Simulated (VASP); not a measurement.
A run of VASP 6.6.1 is set up as follows.

Contents of INCAR:

```
ALGO     = Normal         # electronic algorithm
EDIFF    = 1E-6           # SCF threshold, eV
ENCUT    = 500            # plane-wave cutoff, eV
GGA      = PE             # functional
GGA_COMPAT= False        
ISIF     = 2              # what is computed and relaxed
ISMEAR   = -1             # smearing method
LASPH    = True           # aspherical terms in the spheres
LCHARG   = True           # write CHGCAR
LELF     = True           # ELF
LREAL    = False          # projectors in reciprocal space
LVHAR    = True         
LWAVE    = False          # write WAVECAR
NBANDS   = 14             # bands
NELM     = 120            # most SCF steps
PREC     = Accurate       # precision mode
SIGMA    = 0.02           # smearing width, eV
```

File KPOINTS:

```
k-points
0
Gamma
  15 15 15
```

File POSCAR:

```
HfB
1.0
    0.0000000000      2.3328727747      2.3328727747
    2.3328727747      0.0000000000      2.3328727747
    2.3328727747      2.3328727747      0.0000000000
Hf B
1 1
Direct
    0.5000000000      0.5000000000      0.5000000000
    0.0000000000      0.0000000000      0.0000000000
```

Potentials or basis: VASP PAW PBE potentials, release 64 (Hf_pv, B).

Command:

```sh
$ cat potpaw_PBE.64/Hf_pv/POTCAR potpaw_PBE.64/B/POTCAR > POTCAR
$ mpirun -np 1 vasp_std > vasp.out
```

(1) What does it give for the pressure?

(2) Estimate the band gap on the k mesh.

## Answers

(1) 22.7 GPa.

(2) zero (an odd number of electrons rules out a gap without spin polarisation).

Caveat: the cell stands under pressure; spin-orbit coupling is left out, which moves the levels of the heavy elements; an odd number of electrons without spin polarisation forces a metal; a magnetic or distorted state may lie lower.

Time and hardware: the PBE single point behind this (2 atoms in its input) took 25 s of wall time on one MPI rank of Intel Xeon 8481C. The host was shared with other jobs, which can slow a run.
